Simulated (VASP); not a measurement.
Input of a VASP 6.6.1 run:

POSCAR

```
As
1.0
    1.7708139523      1.0223799121      4.9860211025
   -1.7708139523      1.0223799121      4.9860211025
    0.0000000000     -2.0447598241      4.9860211025
As
2
Direct
    0.7883407894      0.7883407894      0.7883407894
    0.2116592106      0.2116592106      0.2116592106
```

Contents of INCAR.step1:

```
SYSTEM = As
PREC = Accurate
ENCUT = 520
ISMEAR = -1
SIGMA = 0.1
LREAL = .FALSE.
LASPH = .TRUE.
NELM = 60
NBANDS = 12
GGA = PE
ALGO = Normal
EDIFF = 1E-4
LWAVE = .TRUE.
LCHARG = .FALSE.
```

File INCAR.step2:

```
SYSTEM = As
PREC = Accurate
ENCUT = 520
EDIFF = 1E-7
ISMEAR = -1
SIGMA = 0.1
LREAL = .FALSE.
LASPH = .TRUE.
NELM = 60
ALGO = Normal
ISIF = 2
LWAVE = .FALSE.
LCHARG = .TRUE.
METAGGA = R2SCAN
LMIXTAU = .TRUE.
LELF = .TRUE.
LVHAR = .TRUE.
NBANDS = 12
ISTART = 1
```

KPOINTS

```
regular mesh
0
G
  17 17 17
  0 0 0
```

Potentials or basis: VASP PAW PBE potentials, release 64 (As).

Launch:

```sh
$ cat potpaw_PBE.64/As/POTCAR > POTCAR
$ cp INCAR.step1 INCAR
$ mpirun -np 1 vasp_std > vasp.out
$ cp INCAR.step2 INCAR
$ mpirun -np 1 vasp_std > vasp.out
```

Predict the largest force.

0.495 eV/Å.

Predict the pressure.

2.6 GPa.

Forces in eV/Å, atoms in the order of the input:
```
As   0.000  0.000 -0.495
As   0.000  0.000  0.495
```

Caveat: the PAW data sets were made with another functional, which shifts forces and pressure a little.

Run time: the r2SCAN single point behind this (2 atoms in its input) needed 19 min on one MPI rank of Intel Xeon Platinum 8488C (Sapphire Rapids). The host was shared, so the time is rough.
